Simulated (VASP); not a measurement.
# As (R-3m) in VASP: a series of runs

As is run at these levels: PBE, LDA, r2SCAN; tasks: single point.

Everything below comes from runs of VASP 6.6.1. Logs are shortened: lines on timing, memory, paths and dates and some standing lists are left out, and cuts for length are marked.

## 1. The cell of the first run

Symmetry: R-3m, No. 166, trigonal system. The conventional cell has a = 3.760 Å, b = 3.760 Å, c = 10.547 Å, α = 90.00°, β = 90.00°, γ = 120.00°. As (site symmetry 3m) has 6 As at 2.52 to 3.12 Å within 3.3 Å.

## 2. Single point, PBE, non-collinear spin, zero start, spin-orbit coupling

Input file INCAR:

```
SYSTEM = As
PREC = Accurate ; ENCUT = 520
EDIFF = 1E-6 ; ISMEAR = 0
SIGMA = 0.03 ; LREAL = .FALSE.
LASPH = .TRUE. ; NELM = 150
ALGO = Normal ; ISIF = 2
LWAVE = .FALSE. ; LCHARG = .TRUE.
MAGMOM = 0 0 0 0 0 0 ; LORBIT = 11
LSORBIT = .TRUE. ; GGA_COMPAT = .FALSE.
LORBMOM = .TRUE. ; GGA = PE
LVHAR = .TRUE. ; NBANDS = 22
```

Input file KPOINTS:

```
Automatic mesh
0
G
  12 12 12
  0 0 0
```

Input file POSCAR:

```
As
1.0
    1.8799000000      1.0853607700      3.5158333300
   -1.8799000000      1.0853607700      3.5158333300
    0.0000000000     -2.1707215400      3.5158333300
As
2
Direct
    0.2271000000      0.2271000000      0.2271000000
    0.7729000000      0.7729000000      0.7729000000
```

Potentials or basis: VASP PAW PBE potentials, release 64 (As).

Launch:

```sh
> cat potpaw_PBE.64/As/POTCAR > POTCAR
> mpirun -np 1 vasp_ncl > vasp.out
```

OUTCAR:

```text
SYSTEM = As
   PREC = Accurate
   ENCUT = 520
   EDIFF = 1E-6
   ISMEAR = 0
   LREAL = .FALSE.
   LASPH = .TRUE.
   NELM = 150
   ISIF = 2
   LORBIT = 11
   LSORBIT = .TRUE.
   GGA = PE

 ion  position               nearest neighbor table
   1  0.227  0.227  0.227-   2 2.52   2 2.52   2 2.52
   2  0.773  0.773  0.773-   1 2.52   1 2.52   1 2.52

  LATTYP: Found a trigonal (rhomboedric) cell.
 ALAT       =     4.1319627316
 COS(alpha) =     0.5860130040

  Lattice vectors:

 A1 = (   1.8799000000,   1.0853607700,   3.5158333300)
 A2 = (  -1.8799000000,   1.0853607700,   3.5158333300)
 A3 = (   0.0000000000,  -2.1707215400,   3.5158333300)

Analysis of symmetry for initial positions (statically):
=====================================================================
 Subroutine PRICEL returns:
 Original cell was already a primitive cell.

 Routine SETGRP: Setting up the symmetry group for a
 trigonal (rhombohedral) supercell.

 Subroutine GETGRP returns: Found 12 space group operations
 (whereof 12 operations were pure point group operations)
 out of a pool of 12 trial point group operations.

The static configuration has the point symmetry D_3d.

Analysis of symmetry for dynamics (positions and initial velocities):
=====================================================================
 Subroutine PRICEL returns:
 Original cell was already a primitive cell.

 Routine SETGRP: Setting up the symmetry group for a
 trigonal (rhombohedral) supercell.

 Subroutine GETGRP returns: Found 12 space group operations
 (whereof 12 operations were pure point group operations)
 out of a pool of 12 trial point group operations.

The dynamic configuration has the point symmetry D_3d.

Analysis of structural, dynamic, and magnetic symmetry:
=====================================================================
 Subroutine PRICEL returns:
 Original cell was already a primitive cell.

 Routine SETGRP: Setting up the symmetry group for a
 trigonal (rhombohedral) supercell.

 Subroutine GETGRP returns: Found 12 space group operations
 (whereof 12 operations were pure point group operations)
 out of a pool of 12 trial point group operations.

The overall configuration has the point symmetry D_3d.

 Subroutine INISYM returns: Found 12 space group operations
 (whereof 12 operations are pure point group operations),
 and found     1 'primitive' translations

----------------------------------------------------------------------------------------

                                     Primitive cell

  volume of cell :      43.0416

  direct lattice vectors                    reciprocal lattice vectors
     1.879900000  1.085360770  3.515833330     0.265971594  0.153558772  0.094809197
    -1.879900000  1.085360770  3.515833330    -0.265971594  0.153558772  0.094809197
     0.000000000 -2.170721540  3.515833330     0.000000000 -0.307117543  0.094809197

  length of vectors
     4.131962732  4.131962732  4.131962731     0.321418682  0.321418682  0.321418682

  position of ions in fractional coordinates (direct lattice)
     0.227100000  0.227100000  0.227100000
     0.772900000  0.772900000  0.772900000

  ion indices of the primitive-cell ions
   primitive index   ion index
                 1           1
                 2           2

----------------------------------------------------------------------------------------

 KPOINTS: Automatic mesh

Automatic generation of k-mesh.
 Grid dimensions read from file:
 generate k-points for:   12   12   12

 Generating k-lattice:

  Cartesian coordinates                     Fractional coordinates (reciprocal lattice)
     0.022164300  0.012796564  0.007900766     0.083333333  0.000000000  0.000000000
    -0.022164300  0.012796564  0.007900766     0.000000000  0.083333333  0.000000000
     0.000000000 -0.025593129  0.007900766     0.000000000  0.000000000  0.083333333

  Length of vectors
     0.026784890  0.026784890  0.026784890

  Shift w.r.t. Gamma in fractional coordinates (k-lattice)
     0.000000000  0.000000000  0.000000000

 Subroutine IBZKPT returns following result:
 ===========================================

 Found    189 irreducible k-points:

 Following reciprocal coordinates:
            Coordinates               Weight
  0.000000  0.000000  0.000000      1.000000
  0.083333 -0.000000 -0.000000      6.000000
  0.166667  0.000000 -0.000000      6.000000
  0.250000  0.000000  0.000000      6.000000
  0.333333 -0.000000 -0.000000      6.000000
[... 41 lines left out ...]
   NSW    =      0    number of steps for IOM
   IBRION =     -1    ionic relax: 0-MD 1-quasi-New 2-CG
   NFREE  =      0    steps in history (QN), initial steepest desc. (CG)
   ISIF   =      2    stress and relaxation
   ISYM   =      2    0-nonsym 1-usesym 2-fastsym
   POTIM  = 0.5000    time-step for ionic-motion
   TEBEG  =    0.0;   TEEND  =   0.0 temperature during run
   PSTRESS=    0.0 pullay stress
   NELECT =      10.0000    total number of electrons
   NUPDOWN=      -1.0000    fix difference up-down
   EMIN   =  10.00;   EMAX   =-10.00  energy-range for DOS
   EFERMI =   0.00;   METHOD = LEGACY
   ISMEAR =     0;   SIGMA  =   0.03  broadening in eV -4-tet -1-fermi 0-gaus
   EFERMI_NEDOS =   21; number of points for ismear=-14 and -15
   IALGO  =     38    algorithm
   IMIX   =      4    mixing-type and parameters
     AMIX     =   0.40;   BMIX     =  1.00
     AMIX_MAG =   1.60;   BMIX_MAG =  1.00
  volume/ion in A,a.u.               =      21.52       145.23
  Fermi-wavevector in a.u.,A,eV,Ry     =   1.006419  1.901856 13.781050  1.012879
  Thomas-Fermi vector in A             =   2.139160
   LORBIT       =     11    0 simple, 1 ext, 2 COOP (PROOUT), +10 PAW based schemes
   GGA     = PE    functional components
   LHFCALC =     F    Hartree Fock is set to
   AEXX    =    0.0000 exact exchange contribution
   IVDW    =     0    specifies the selected vdW correction
   LEPSILON=     F    determine dielectric tensor
   LRPA    =     F    only Hartree local field effects (RPA)
 Gauss-broadening in eV      SIGMA  =   0.03
  energy-cutoff  :      520.00
  volume of cell :       43.04
 maximum number of plane-waves:      2342
   NGX = 15   NGY = 15   NGZ = 15

 number of electron      10.0000000 magnetization       0.0000000      0.0000000      0.0000000

 number of electron      10.0000000 magnetization       0.0000000     -0.0000000      0.0000000

 number of electron      10.0000000 magnetization      -0.0000000      0.0000000     -0.0000000

 Free energy of the ion-electron system (eV)
  ---------------------------------------------------
  ext. energy  EPLUGINS =         0.00000000
  ---------------------------------------------------
  free energy    TOTEN  =        -9.34761220 eV

  energy without entropy =       -9.34745838  energy(sigma->0) =       -9.34753529

 E-fermi :   5.5019     XC(G=0):  -9.9711

 val. band max:        5.4829341143   @ k =   0.3333   0.1667   0.1667
 cond. band min:       5.5090528889   @ k =   0.4167   0.2500   0.2500
 fundamental gap:      0.0261187746
 Fermi energy:         5.5018665107

 k-point     1 :       0.0000    0.0000    0.0000
  band No.  band energies     occupation
      1      -9.5670      1.00000
      2      -9.5670      1.00000
      3      -0.3463      1.00000
      4      -0.3463      1.00000
      5       2.8693      1.00000
      6       2.8693      1.00000
[... 589 lines left out ...]
     21      15.2448      0.00000
     22      15.2448      0.00000

 [... further k-points ...]

------------------------ aborting loop because EDIFF is reached ----------------------------------------

  FORCE on cell =-STRESS in cart. coord.  units (eV):
  Direction    XX          YY          ZZ          XY          YZ          ZX
  --------------------------------------------------------------------------------------
  -------------------------------------------------------------------------------------
  Total        1.0655742      1.0655742      0.7453815      0.0000000      0.0000000      0.0000000
  in kB       39.6648547     39.6648546     27.7460248      0.0000000      0.0000000      0.0000000
  external PRESSURE =      35.6919114 kB  Pullay stress =       0.0000000 kB

 VOLUME and BASIS-vectors are now :
 -----------------------------------------------------------------------------
  energy-cutoff  :      520.00
  volume of cell :       43.04
      direct lattice vectors                 reciprocal lattice vectors
     1.879900000  1.085360770  3.515833330     0.265971594  0.153558772  0.094809197
    -1.879900000  1.085360770  3.515833330    -0.265971594  0.153558772  0.094809197
     0.000000000 -2.170721540  3.515833330     0.000000000 -0.307117543  0.094809197

 POSITION                                       TOTAL-FORCE (eV/Angst)
 -----------------------------------------------------------------------------------
      0.00000      0.00000      2.39534         0.000000     -0.000000      0.285890
      0.00000      0.00000      8.15216         0.000000      0.000000     -0.285890
 -----------------------------------------------------------------------------------
    total drift:                                0.000000      0.000000     -0.000000

  FREE ENERGIE OF THE ION-ELECTRON SYSTEM (eV)
  ---------------------------------------------------
  free  energy   TOTEN  =        -9.3476121997 eV

  energy  without entropy=       -9.3474583766  energy(sigma->0) =       -9.34753529

 orbital moment (x)

 # of ion     p       d       tot
 ----------------------------------------
  1        -0.000   0.000  -0.000
  2        -0.000   0.000  -0.000
 ----------------------------------------
           -0.000   0.000  -0.000

 orbital moment (y)

 # of ion     p       d       tot
 ----------------------------------------
  1         0.000  -0.000  -0.000
  2        -0.000   0.000   0.000
 ----------------------------------------
           -0.000   0.000   0.000

 orbital moment (z)

 # of ion     p       d       tot
 ----------------------------------------
  1         0.000   0.000   0.000
  2         0.000   0.000   0.000
 ----------------------------------------
            0.000   0.000   0.000

 Spin-Orbit-Coupling matrix elements

 Ion:    1  E_soc:     -0.0260821
 l=   1
     0.0000000    -0.0044098    -0.0042111
    -0.0044098     0.0000000    -0.0044098
    -0.0042111    -0.0044098     0.0000000
 l=   2
     0.0000000    -0.0000005     0.0000000    -0.0000005    -0.0000037
    -0.0000005     0.0000000    -0.0000024     0.0000001    -0.0000005
     0.0000000    -0.0000024     0.0000000    -0.0000024     0.0000000
    -0.0000005     0.0000001    -0.0000024     0.0000000    -0.0000005
    -0.0000037    -0.0000005     0.0000000    -0.0000005     0.0000000
 l=   3
     0.0000000     0.0000000     0.0000000     0.0000000     0.0000000     0.0000000     0.0000000
     0.0000000     0.0000000     0.0000000     0.0000000     0.0000000     0.0000000     0.0000000
     0.0000000     0.0000000     0.0000000     0.0000000     0.0000000     0.0000000     0.0000000
     0.0000000     0.0000000     0.0000000     0.0000000     0.0000000     0.0000000     0.0000000
     0.0000000     0.0000000     0.0000000     0.0000000     0.0000000     0.0000000     0.0000000
     0.0000000     0.0000000     0.0000000     0.0000000     0.0000000     0.0000000     0.0000000
     0.0000000     0.0000000     0.0000000     0.0000000     0.0000000     0.0000000     0.0000000

 Ion:    2  E_soc:     -0.0260821
 l=   1
     0.0000000    -0.0044098    -0.0042111
    -0.0044098     0.0000000    -0.0044098
    -0.0042111    -0.0044098     0.0000000
 l=   2
     0.0000000    -0.0000005     0.0000000    -0.0000005    -0.0000037
    -0.0000005     0.0000000    -0.0000024     0.0000001    -0.0000005
     0.0000000    -0.0000024     0.0000000    -0.0000024     0.0000000
    -0.0000005     0.0000001    -0.0000024     0.0000000    -0.0000005
    -0.0000037    -0.0000005     0.0000000    -0.0000005     0.0000000
 l=   3
     0.0000000     0.0000000     0.0000000     0.0000000     0.0000000     0.0000000     0.0000000
     0.0000000     0.0000000     0.0000000     0.0000000     0.0000000     0.0000000     0.0000000
     0.0000000     0.0000000     0.0000000     0.0000000     0.0000000     0.0000000     0.0000000
     0.0000000     0.0000000     0.0000000     0.0000000     0.0000000     0.0000000     0.0000000
     0.0000000     0.0000000     0.0000000     0.0000000     0.0000000     0.0000000     0.0000000
     0.0000000     0.0000000     0.0000000     0.0000000     0.0000000     0.0000000     0.0000000
     0.0000000     0.0000000     0.0000000     0.0000000     0.0000000     0.0000000     0.0000000

 total charge

# of ion       s       p       d       tot
------------------------------------------
    1        1.301   1.358   0.049   2.709
    2        1.301   1.358   0.049   2.709
--------------------------------------------------
tot          2.602   2.717   0.099   5.417

 magnetization (x)

# of ion       s       p       d       tot
------------------------------------------
    1       -0.000   0.000   0.000   0.000
    2       -0.000   0.000   0.000   0.000
--------------------------------------------------
tot         -0.000   0.000   0.000   0.000

 magnetization (y)

# of ion       s       p       d       tot
------------------------------------------
    1        0.000   0.000   0.000   0.000
    2        0.000   0.000   0.000   0.000
--------------------------------------------------
tot          0.000   0.000   0.000   0.000

 magnetization (z)

# of ion       s       p       d       tot
------------------------------------------
    1        0.000   0.000   0.000   0.000
    2        0.000   0.000   0.000   0.000
--------------------------------------------------
tot          0.000   0.000   0.000   0.000
```

Run time: 2.7 min. Hardware: 1 thread of AMD EPYC 9R45 (Zen 5), shared host; peak memory 0.43 GiB.

What came out:

```
Free energy                                           : -9.3476 eV
Pressure                                              : 3.6 GPa
Largest force                                         : 0.286 eV/Å
Net moment                                            : 0.00 μB per cell
Valence electrons inside the program's atomic spheres : As 2.71
```

Forces on the atoms (eV/Å):
```
As   0.000  0.000  0.286
As   0.000  0.000 -0.286
```

Moments on the atoms (μB; x, y, z):
```
As  0.00 0.00 0.00
As  0.00 0.00 0.00
```

Caveat: the cell stands under pressure.

## 3. Single point, LDA, non-collinear spin, zero start, spin-orbit coupling

Input file INCAR:

```
ALGO = Normal
EDIFF = 1E-7
ENCUT = 520
GGA = CA
GGA_COMPAT = False
ISIF = 2
ISMEAR = 0
LASPH = True
LCHARG = False
LNONCOLLINEAR = True
LORBIT = 11
LORBMOM = True
LREAL = False
LSORBIT = True
LWAVE = False
MAGMOM = 0 0 0 0 0 0
NBANDS = 22
NELM = 150
PREC = Accurate
SIGMA = 0.03
```

Input file KPOINTS:

```
k-points
0
Gamma
  12 12 12
```

POSCAR is that of step 2.

Potentials or basis: VASP PAW LDA potentials, release 64 (As).

Launch:

```sh
> cat potpaw_LDA.64/As/POTCAR > POTCAR
> mpirun -np 1 vasp_ncl > vasp.out
```

It took 3 min on 1 thread of AMD EPYC 9R45 (Zen 5), shared host; peak memory 0.36 GiB.

The run converged. Its results:

```yaml
Free_energy: -10.7891 eV
Pressure: -1.4 GPa
Largest_force: 0.134 eV/Å
Net_moment: 0.00 μB per cell
Valence_electrons_inside_the_program's_atomic_spheres: As 2.72
```

Forces on the atoms (eV/Å):
```
As   0.000  0.000  0.134
As   0.000  0.000 -0.134
```

Stress tensor (GPa, compression positive):
```
-0.98  0.00  0.00
 0.00 -0.98  0.00
 0.00  0.00 -2.19
```

Moments on the atoms (μB; x, y, z):
```
As  0.00 0.00 0.00
As  0.00 0.00 0.00
```

## 4. Single point, r2SCAN, non-collinear spin, zero start, spin-orbit coupling

POSCAR is that of step 3.

Input file INCAR.step1:

```
SYSTEM = As
ALGO = Normal ; EDIFF = 1E-4
ENCUT = 520 ; GGA = PE
GGA_COMPAT = .False. ; ISMEAR = 0
LASPH = .True. ; LCHARG = .False.
LREAL = .False. ; LSORBIT = .True.
LWAVE = .True. ; MAGMOM = 0 0 0 0 0 0
NBANDS = 22 ; NELM = 150
PREC = Accurate ; SIGMA = 0.03
```

Input file INCAR.step2:

```
SYSTEM = As
ALGO = Normal ; EDIFF = 1E-6
ENCUT = 520 ; GGA_COMPAT = .False.
ISIF = 2 ; ISMEAR = 0
ISTART = 1 ; LASPH = .True.
LCHARG = .False. ; LMIXTAU = .True.
LORBIT = 11 ; LORBMOM = .True.
LREAL = .False. ; LSORBIT = .True.
LWAVE = .False. ; MAGMOM = 0 0 0 0 0 0
METAGGA = R2SCAN ; NBANDS = 22
NELM = 150 ; PREC = Accurate
SIGMA = 0.03
```

Input file KPOINTS:

```
k-points
0
Gamma
  12 12 12
  0 0 0
```

Potentials or basis: VASP PAW PBE potentials, release 64 (As).

Launch:

```sh
> cat potpaw_PBE.64/As/POTCAR > POTCAR
> cp INCAR.step1 INCAR
> mpirun -np 1 vasp_ncl > vasp.out
> cp INCAR.step2 INCAR
> mpirun -np 1 vasp_ncl > vasp.out
```

It took 22 min on 1 thread of AMD EPYC 9R45 (Zen 5), shared host; peak memory 0.48 GiB.

It converged, with:

```yaml
Free_energy: -29.4033 eV
Pressure: 1.5 GPa
Largest_force: 0.012 eV/Å
Net_moment: 0.00 μB per cell
Valence_electrons_inside_the_program's_atomic_spheres: As 2.73
```

Forces in eV/Å, atoms in the order of the input:
```
As   0.000  0.000 -0.012
As   0.000  0.000  0.012
```

Moments on the atoms (μB; x, y, z):
```
As  0.00 0.00 0.00
As  0.00 0.00 0.00
```

Caveat: the PAW data sets were made with another functional, which shifts forces and pressure a little.

## 5. Overview

```csv
level,potentials or basis,pressure (GPa),moment (μB),largest force (eV/Å)
PBE,"VASP PAW PBE potentials, release 64 (As)",3.6,0.00,0.29
LDA,"VASP PAW LDA potentials, release 64 (As)",-1.4,0.00,0.13
r2SCAN,"VASP PAW PBE potentials, release 64 (As)",1.5,0.00,0.01
```

Alike in all rows: task single point; spin non-collinear, zero start, SOC; cell as given; k mesh 12 × 12 × 12; cutoff (eV) 520; smearing gaussian 0.03 eV.

Caveats: the cell stands under pressure (at least some runs); the PAW data sets were made with another functional, which shifts forces and pressure a little (at least some runs).

Total energies depend on the potentials used, so only differences within one code and one set of settings carry meaning.
